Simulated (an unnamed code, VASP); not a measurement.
**One calculation of As, two programs**

Contents of INCAR:

```
PREC = Accurate
ENCUT = 520
EDIFF = 1E-6
ISMEAR = -1
SIGMA = 0.1
LREAL = F
LASPH = T
NELM = 80
ALGO = Normal
ISIF = 2
LWAVE = F
LCHARG = T
LELF = T
LVHAR = T
NBANDS = 8
```

KPOINTS

```
regular mesh
0
Gamma
  15 15 15
```

File POSCAR:

```
As
1.0
   -1.6459225556      1.6459225556      1.6459225556
    1.6459225556     -1.6459225556      1.6459225556
    1.6459225556      1.6459225556     -1.6459225556
As
1
Direct
    0.0000000000      0.0000000000      0.0000000000
```

Input for the unnamed code:

```yaml
crystal:
  lattice:
    - [-1.6459225556, 1.6459225556, 1.6459225556]
    - [1.6459225556, -1.6459225556, 1.6459225556]
    - [1.6459225556, 1.6459225556, -1.6459225556]
  atoms:
    - { symbol: As, position: [0.0, 0.0, 0.0] }
hamiltonian:
  xc: lda
  pseudopotentials:
    kind: paw
    paw:
      As: "pseudopotentials/As.paw"
basis:
  ecutwfc: 420
  fft_grid_basis: typed
kpoints:
  mp_grid: { grid: [15, 15, 15], shift: [0, 0, 0] }
magnetization:
  spin_polarized: false
scf:
  occupations: { method: fermi_dirac, width: 0.1 }
  lower_state_search: "off"
output:
  stress: true
  write_density: true
  write_potential: true
  elf: true
  volumetric_format: npy
```

Alike in both runs: task single point; functional LDA; k mesh 15 × 15 × 15; occupations fermi-dirac, width 0.1 eV; no spin polarisation.

|  | VASP | unnamed code |
| --- | --- | --- |
| version | VASP 6.6.1 | unnamed code |
| potentials or method | VASP PAW LDA potentials, release 64 (As), cutoff 520 eV | plane waves (420 eV) with PAW, scalar-relativistic |
| valence electrons in the cell | 5 | 15 |

|  | VASP | unnamed code | unnamed code less VASP |
| --- | --- | --- | --- |
| pressure (GPa) | 0.3 | 0.0 | -0.29 |

LDA's correlation is that of Perdew and Zunger in VASP and of Perdew and Wang (1992) in the unnamed code. VASP's potentials hold 5 valence electrons a cell and the unnamed code's 15, so a difference there can come from the potentials and not from the codes.

Cost of the runs:

|  | unnamed code | VASP |
| --- | --- | --- |
| wall time | 1.2 s | not given |
| run on | 2 threads | 1 core |
| processor | Arm Neoverse V1 | AMD EPYC 7R43 (Zen 3) |
| launch command | not recorded | `mpirun -np 1 vasp_std > vasp.out` |

Each time is that of a single run on a host shared with other jobs, which can slow it. A run may also have computed things that aren't shown. The unnamed code was a development build. These times show the scale of the cost.
